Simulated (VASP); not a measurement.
Here is a VASP 6.6.1 calculation.

POSCAR

```
Cs
1.0
   -3.0250003415      3.0250003415      3.0250003415
    3.0250003415     -3.0250003415      3.0250003415
    3.0250003415      3.0250003415     -3.0250003415
Cs
1
Direct
    0.0000000000      0.0000000000      0.0000000000
```

Contents of INCAR.step1:

```
  ALGO = Normal
  EDIFF = 1E-5
  ENCUT = 550
  GGA = PE
  GGA_COMPAT = False
  ISMEAR = 0
  LASPH = True
  LCHARG = False
  LREAL = False
  LWAVE = True
  NBANDS = 10
  NELM = 120
  PREC = Accurate
  SIGMA = 0.05
```

The input INCAR.step2:

```
  ALGO = Normal
  EDIFF = 1E-6
  ENCUT = 550
  GGA_COMPAT = False
  ISIF = 2
  ISMEAR = 0
  ISTART = 1
  LASPH = True
  LCHARG = False
  LMIXTAU = True
  LREAL = False
  LWAVE = False
  METAGGA = R2SCAN
  NBANDS = 10
  NELM = 120
  PREC = Accurate
  SIGMA = 0.05
```

File KPOINTS:

```
k-points
0
Gamma
  8 8 8
```

Potentials or basis: VASP PAW PBE potentials, release 64 (Cs_sv).

Run with:

```console
$ cat potpaw_PBE.64/Cs_sv/POTCAR > POTCAR
$ cp INCAR.step1 INCAR
$ mpirun -np 1 vasp_std > vasp.out
$ cp INCAR.step2 INCAR
$ mpirun -np 1 vasp_std > vasp.out
```

Question: What does it give for the pressure?

Answer: 0.2 GPa.

Question: Predict the band gap on the k mesh.

Answer: Zero (an odd number of electrons rules out a gap without spin polarisation).

Caveat: the PAW data sets were made with another functional, which shifts forces and pressure a little; spin-orbit coupling is left out, which moves the levels of the heavy elements.

Run time: the r2SCAN single point behind this took 2.2 min (wall time) on one MPI rank of Intel Xeon (Emerald Rapids). The host was shared with other jobs.
